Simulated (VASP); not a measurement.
# CdF2 (Fm-3m) in VASP: further runs

CdF2 is run at these levels: PBEsol; tasks: single point.

Everything below comes from runs of VASP 6.6.1. Logs are shortened: lines on timing, memory, paths and dates and some standing lists are left out, and cuts for length are marked.

## (1) The cell of the first run

The structure is cubic, space group Fm-3m (No. 225). Conventional cell: a = 5.384 Å, b = 5.384 Å, c = 5.384 Å, α = 90.00°, β = 90.00°, γ = 90.00°. Cd (site symmetry m-3m) has 8 F at 2.33 Å within 3.1 Å. Within 3.1 Å of F (site symmetry -43m) lie 4 Cd at 2.33 Å and 6 F at 2.69 Å.

## (2) Single point, PBEsol

File INCAR:

```
PREC = Accurate ; ENCUT = 600
EDIFF = 1E-6 ; ISMEAR = 0
SIGMA = 0.02 ; LREAL = False
LASPH = True ; NELM = 120
ALGO = Normal ; ISIF = 2
LWAVE = False ; LCHARG = False
GGA = PS ; NBANDS = 20
GGA_COMPAT = False
```

File KPOINTS:

```
regular mesh
0
Gamma
  8 8 8
```

File POSCAR:

```
CdF2
1.0
    0.0000000000      2.6920085946      2.6920085946
    2.6920085946      0.0000000000      2.6920085946
    2.6920085946      2.6920085946      0.0000000000
Cd F
1 2
Direct
    0.0000000000      0.0000000000      0.0000000000
    0.2500000000      0.2500000000      0.2500000000
    0.7500000000      0.7500000000      0.7500000000
```

Potentials or basis: VASP PAW PBE potentials, release 64 (Cd, F).

On the command line:

```sh
$ cat potpaw_PBE.64/Cd/POTCAR potpaw_PBE.64/F/POTCAR > POTCAR
$ mpirun -np 1 vasp_std > vasp.out
```

OUTCAR:

```text
PREC = Accurate
   ENCUT = 600
   EDIFF = 1E-6
   ISMEAR = 0
   LREAL = False
   LASPH = True
   NELM = 120
   ISIF = 2
   GGA = PS

 ion  position               nearest neighbor table
   1  0.000  0.000  0.000-   3 2.33   3 2.33   3 2.33   2 2.33   2 2.33   2 2.33   3 2.33   2 2.33

   2  0.250  0.250  0.250-   1 2.33   1 2.33   1 2.33   1 2.33
   3  0.750  0.750  0.750-   1 2.33   1 2.33   1 2.33   1 2.33

  LATTYP: Found a face centered cubic cell.
 ALAT       =     5.3840171892

  Lattice vectors:

 A1 = (   0.0000000000,   2.6920085946,   2.6920085946)
 A2 = (   2.6920085946,   0.0000000000,   2.6920085946)
 A3 = (   2.6920085946,   2.6920085946,   0.0000000000)

Analysis of symmetry for initial positions (statically):
=====================================================================
 Subroutine PRICEL returns:
 Original cell was already a primitive cell.

 Routine SETGRP: Setting up the symmetry group for a
 face centered cubic supercell.

 Subroutine GETGRP returns: Found 48 space group operations
 (whereof 48 operations were pure point group operations)
 out of a pool of 48 trial point group operations.

The static configuration has the point symmetry O_h .

Analysis of symmetry for dynamics (positions and initial velocities):
=====================================================================
 Subroutine PRICEL returns:
 Original cell was already a primitive cell.

 Routine SETGRP: Setting up the symmetry group for a
 face centered cubic supercell.

 Subroutine GETGRP returns: Found 48 space group operations
 (whereof 48 operations were pure point group operations)
 out of a pool of 48 trial point group operations.

The dynamic configuration has the point symmetry O_h .

 Subroutine INISYM returns: Found 48 space group operations
 (whereof 48 operations are pure point group operations),
 and found     1 'primitive' translations

----------------------------------------------------------------------------------------

                                     Primitive cell

  volume of cell :      39.0175

  direct lattice vectors                    reciprocal lattice vectors
     0.000000000  2.692008595  2.692008595    -0.185734920  0.185734920  0.185734920
     2.692008595  0.000000000  2.692008595     0.185734920 -0.185734920  0.185734920
     2.692008595  2.692008595  0.000000000     0.185734920  0.185734920 -0.185734920

  length of vectors
     3.807075065  3.807075065  3.807075065     0.321702318  0.321702318  0.321702318

  position of ions in fractional coordinates (direct lattice)
     0.000000000  0.000000000  0.000000000
     0.250000000  0.250000000  0.250000000
     0.750000000  0.750000000  0.750000000

  ion indices of the primitive-cell ions
   primitive index   ion index
                 1           1
                 2           2
                 3           3

----------------------------------------------------------------------------------------

 KPOINTS: regular mesh

Automatic generation of k-mesh.
 Grid dimensions read from file:
 generate k-points for:    8    8    8

 Generating k-lattice:

  Cartesian coordinates                     Fractional coordinates (reciprocal lattice)
    -0.023216865  0.023216865  0.023216865     0.125000000  0.000000000  0.000000000
     0.023216865 -0.023216865  0.023216865     0.000000000  0.125000000  0.000000000
     0.023216865  0.023216865 -0.023216865     0.000000000  0.000000000  0.125000000

  Length of vectors
     0.040212790  0.040212790  0.040212790

  Shift w.r.t. Gamma in fractional coordinates (k-lattice)
     0.000000000  0.000000000  0.000000000

 Subroutine IBZKPT returns following result:
 ===========================================

 Found     29 irreducible k-points:

 Following reciprocal coordinates:
            Coordinates               Weight
  0.000000  0.000000  0.000000      1.000000
  0.125000  0.000000  0.000000      8.000000
  0.250000  0.000000  0.000000      8.000000
  0.375000  0.000000  0.000000      8.000000
  0.500000  0.000000  0.000000      4.000000
  0.125000  0.125000  0.000000      6.000000
[... 16 lines left out ...]
  0.500000  0.250000  0.125000     48.000000
 -0.375000  0.250000  0.125000     24.000000
 [... further k-points ...]
   k-points           NKPTS =     29   k-points in BZ     NKDIM =     29   number of bands    NBANDS=     20
   number of dos      NEDOS =    301   number of ions     NIONS =      3
   total plane-waves  NPLWV =  27000
   dimension x,y,z NGX =    30 NGY =   30 NGZ =   30
   dimension x,y,z NGXF=    60 NGYF=   60 NGZF=   60
   ions per type =               1   2
   NGX,Y,Z   is equivalent  to a cutoff of  13.10, 13.10, 13.10 a.u.
   NGXF,Y,Z  is equivalent  to a cutoff of  26.20, 26.20, 26.20 a.u.
 SYSTEM =  unknown system
   PREC   = accura    normal or accurate (medium, high low for compatibility)
   ISTART =      0    job   : 0-new  1-cont  2-samecut
   ICHARG =      2    charge: 1-file 2-atom 10-const
   ISPIN  =      1    spin polarized calculation?
   LNONCOLLINEAR =      F non collinear calculations
   LSORBIT =      F    spin-orbit coupling
   LASPH  =      T    aspherical Exc in radial PAW
   ENCUT  =  600.0 eV  44.10 Ry    6.64 a.u.   7.60  7.60  7.60*2*pi/ulx,y,z
   NELM   =    120;   NELMIN=  2; NELMDL= -5     # of ELM steps
   EDIFF  = 0.1E-05   stopping-criterion for ELM
   LREAL  =      F    real-space projection
   EDIFFG = 0.1E-04   stopping-criterion for IOM
   NSW    =      0    number of steps for IOM
   IBRION =     -1    ionic relax: 0-MD 1-quasi-New 2-CG
   NFREE  =      0    steps in history (QN), initial steepest desc. (CG)
   ISIF   =      2    stress and relaxation
   ISYM   =      2    0-nonsym 1-usesym 2-fastsym
   POTIM  = 0.5000    time-step for ionic-motion
   TEBEG  =    0.0;   TEEND  =   0.0 temperature during run
   PSTRESS=    0.0 pullay stress
   NELECT =      26.0000    total number of electrons
   NUPDOWN=      -1.0000    fix difference up-down
   EMIN   =  10.00;   EMAX   =-10.00  energy-range for DOS
   EFERMI =   0.00;   METHOD = LEGACY
   ISMEAR =     0;   SIGMA  =   0.02  broadening in eV -4-tet -1-fermi 0-gaus
   EFERMI_NEDOS =   21; number of points for ismear=-14 and -15
   IALGO  =     38    algorithm
   IMIX   =      4    mixing-type and parameters
     AMIX     =   0.40;   BMIX     =  1.00
     AMIX_MAG =   1.60;   BMIX_MAG =  1.00
  volume/ion in A,a.u.               =      13.01        87.77
  Fermi-wavevector in a.u.,A,eV,Ry     =   1.429924  2.702164 27.819581  2.044682
  Thomas-Fermi vector in A             =   2.549825
   LORBIT       =      0    0 simple, 1 ext, 2 COOP (PROOUT), +10 PAW based schemes
   GGA     = PS    functional components
   LHFCALC =     F    Hartree Fock is set to
   AEXX    =    0.0000 exact exchange contribution
   IVDW    =     0    specifies the selected vdW correction
   LEPSILON=     F    determine dielectric tensor
   LRPA    =     F    only Hartree local field effects (RPA)
 non-spin polarized calculation
 Gauss-broadening in eV      SIGMA  =   0.02
  energy-cutoff  :      600.00
  volume of cell :       39.02
 maximum number of plane-waves:      1316
   NGX = 15   NGY = 15   NGZ = 15

 number of electron      25.9999978 magnetization

 Free energy of the ion-electron system (eV)
  ---------------------------------------------------
  ext. energy  EPLUGINS =         0.00000000
  ---------------------------------------------------
  free energy    TOTEN  =       -11.59622512 eV

  energy without entropy =      -11.59622512  energy(sigma->0) =      -11.59622512

 E-fermi :  -1.3403     XC(G=0): -10.7201

 val. band max:       -1.4294808522   @ k =  -0.2500   0.5000   0.2500
 cond. band min:       1.4829908088   @ k =   0.0000   0.0000   0.0000
 fundamental gap:      2.9124716610
 Fermi energy:        -1.3403328566

 k-point     1 :       0.0000    0.0000    0.0000
  band No.  band energies     occupation
      1     -22.1590      2.00000
      2     -21.0165      2.00000
      3      -7.0642      2.00000
      4      -7.0642      2.00000
      5      -7.0642      2.00000
      6      -5.8020      2.00000
[... 12 lines left out ...]
     19      18.2608      0.00000
     20      18.2608      0.00000

 k-point     2 :       0.1250    0.0000    0.0000
  band No.  band energies     occupation
      1     -22.1078      2.00000
      2     -21.0624      2.00000
      3      -7.0035      2.00000
      4      -7.0035      2.00000
      5      -6.8942      2.00000
      6      -5.8211      2.00000
[... 12 lines left out ...]
     19      17.8670      0.00000
     20      17.8670      0.00000

 k-point     3 :       0.2500    0.0000    0.0000
  band No.  band energies     occupation
      1     -21.9684      2.00000
      2     -21.1866      2.00000
      3      -6.8631      2.00000
      4      -6.8631      2.00000
      5      -6.4366      2.00000
      6      -5.8374      2.00000
[... 12 lines left out ...]
     19      17.2093      0.00000
     20      17.9363      0.00000

 k-point     4 :       0.3750    0.0000    0.0000
  band No.  band energies     occupation
      1     -21.7768      2.00000
      2     -21.3596      2.00000
      3      -6.7468      2.00000
      4      -6.7468      2.00000
      5      -5.8585      2.00000
      6      -5.7840      2.00000
[... 12 lines left out ...]
     19      16.7393      0.00000
     20      17.4674      0.00000

 k-point     5 :       0.5000    0.0000    0.0000
  band No.  band energies     occupation
      1     -21.6027      2.00000
      2     -21.5251      2.00000
      3      -6.7113      2.00000
      4      -6.7113      2.00000
      5      -5.7295      2.00000
      6      -5.7295      2.00000
[... 12 lines left out ...]
     19      16.5720      0.00000
     20      17.1170      0.00000

 k-point     6 :       0.1250    0.1250    0.0000
  band No.  band energies     occupation
      1     -22.0920      2.00000
      2     -21.0757      2.00000
      3      -6.9754      2.00000
      4      -6.9754      2.00000
      5      -6.8482      2.00000
      6      -5.8878      2.00000
[... 12 lines left out ...]
     19      18.0110      0.00000
     20      18.4082      0.00000

 k-point     7 :       0.2500    0.1250    0.0000
  band No.  band energies     occupation
      1     -21.9858      2.00000
      2     -21.1679      2.00000
      3      -6.8476      2.00000
      4      -6.8461      2.00000
      5      -6.5024      2.00000
      6      -5.9780      2.00000
[... 12 lines left out ...]
     19      18.1735      0.00000
     20      19.2219      0.00000
[... 277 lines left out ...]
 k-point    20 :      -0.3750    0.3750    0.0000
  band No.  band energies     occupation
      1     -21.5949      2.00000
      2     -21.4894      2.00000
      3      -6.6536      2.00000
      4      -6.1975      2.00000
      5      -5.8947      2.00000
      6      -5.8709      2.00000
[... 12 lines left out ...]
     19      18.8950      0.00000
     20      19.3930      0.00000

 k-point    21 :       0.5000    0.5000    0.0000
  band No.  band energies     occupation
      1     -21.6742      2.00000
      2     -21.4014      2.00000
      3      -6.8737      2.00000
      4      -6.0694      2.00000
      5      -6.0694      2.00000
      6      -5.6814      2.00000
[... 12 lines left out ...]
     19      17.8589      0.00000
     20      19.7752      0.00000

 k-point    22 :       0.3750    0.2500    0.1250
  band No.  band energies     occupation
      1     -21.8709      2.00000
      2     -21.2643      2.00000
      3      -6.7239      2.00000
      4      -6.6775      2.00000
      5      -6.1556      2.00000
      6      -6.0906      2.00000
[... 12 lines left out ...]
     19      17.8464      0.00000
     20      20.2446      0.00000

 k-point    23 :       0.5000    0.2500    0.1250
  band No.  band energies     occupation
      1     -21.7165      2.00000
      2     -21.3976      2.00000
      3      -6.6318      2.00000
      4      -6.5204      2.00000
      5      -6.0567      2.00000
      6      -5.8045      2.00000
[... 12 lines left out ...]
     19      17.3098      0.00000
     20      20.2730      0.00000

 k-point    24 :      -0.3750    0.2500    0.1250
  band No.  band energies     occupation
      1     -21.5717      2.00000
      2     -21.5328      2.00000
      3      -6.6013      2.00000
      4      -6.4800      2.00000
      5      -5.8716      2.00000
      6      -5.8432      2.00000
[... 12 lines left out ...]
     19      17.1007      0.00000
     20      20.6557      0.00000

 [... further k-points ...]

------------------------ aborting loop because EDIFF is reached ----------------------------------------

  FORCE on cell =-STRESS in cart. coord.  units (eV):
  Direction    XX          YY          ZZ          XY          YZ          ZX
  --------------------------------------------------------------------------------------
  -------------------------------------------------------------------------------------
  Total        0.1587168      0.1587168      0.1587168      0.0000000      0.0000000     -0.0000000
  in kB        6.5173949      6.5173949      6.5173949      0.0000000      0.0000000     -0.0000000
  external PRESSURE =       6.5173949 kB  Pullay stress =       0.0000000 kB

 VOLUME and BASIS-vectors are now :
 -----------------------------------------------------------------------------
  energy-cutoff  :      600.00
  volume of cell :       39.02
      direct lattice vectors                 reciprocal lattice vectors
     0.000000000  2.692008595  2.692008595    -0.185734920  0.185734920  0.185734920
     2.692008595  0.000000000  2.692008595     0.185734920 -0.185734920  0.185734920
     2.692008595  2.692008595  0.000000000     0.185734920  0.185734920 -0.185734920

 POSITION                                       TOTAL-FORCE (eV/Angst)
 -----------------------------------------------------------------------------------
      0.00000      0.00000      0.00000        -0.000000      0.000000     -0.000000
      1.34600      1.34600      1.34600         0.000000      0.000000      0.000000
      4.03801      4.03801      4.03801        -0.000000     -0.000000     -0.000000
 -----------------------------------------------------------------------------------
    total drift:                                0.000000     -0.000000      0.000000

  FREE ENERGIE OF THE ION-ELECTRON SYSTEM (eV)
  ---------------------------------------------------
  free  energy   TOTEN  =       -11.5962251238 eV

  energy  without entropy=      -11.5962251238  energy(sigma->0) =      -11.59622512
```

Run time: 39 s. Hardware: 1 thread of Intel Xeon 8259CL, shared host; peak memory 0.18 GiB.

Results:

```
Free energy            : -11.5962 eV
Pressure               : 0.7 GPa
Band gap on the k mesh : 2.91 eV (least direct gap 3.40 eV)
```

Caveat: the PAW data sets were made with another functional, which shifts forces and pressure a little.

## (3) Single point, PBEsol

File INCAR:

```
SYSTEM = CdF2
PREC = Accurate
ENCUT = 600
EDIFF = 1E-6
ISMEAR = 0
SIGMA = 0.02
LREAL = .FALSE.
LASPH = .TRUE.
NELM = 120
ALGO = Normal
ISIF = 2
LWAVE = .FALSE.
LCHARG = .TRUE.
GGA = PS
LELF = .TRUE.
LVHAR = .TRUE.
NBANDS = 20
GGA_COMPAT = .FALSE.
```

File KPOINTS:

```
Automatic mesh
0
G
  8 8 8
  0 0 0
```

POSCAR is that of step 2.

Potentials or basis: VASP PAW PBE potentials, release 64 (Cd, F).

On the command line:

```sh
$ cat potpaw_PBE.64/Cd/POTCAR potpaw_PBE.64/F/POTCAR > POTCAR
$ mpirun -np 1 vasp_std > vasp.out
```

Run time: 34 s. Hardware: 1 thread of Intel Xeon 8259CL, shared host; peak memory 0.18 GiB.

Results (log left out):

- Free energy: -11.5962 eV
- Pressure: 0.7 GPa
- Band gap on the k mesh: 2.91 eV (least direct gap 3.40 eV)

Levels at points of the mesh, in eV from the valence-band top:
```
           k point  band 11  band 12  band 13  band 14  band 15  band 16
(0.00, 0.00, 0.00)    -0.49    -0.49    -0.49     2.91    12.51    12.51
(0.50, 0.00, 0.00)    -1.89    -0.39    -0.39     7.07     8.98    14.33
(0.50, 0.50, 0.00)    -0.51    -0.09    -0.09     7.90     9.48    11.69
```

Caveat: the PAW data sets were made with another functional, which shifts forces and pressure a little. A k mesh can miss the band edges.
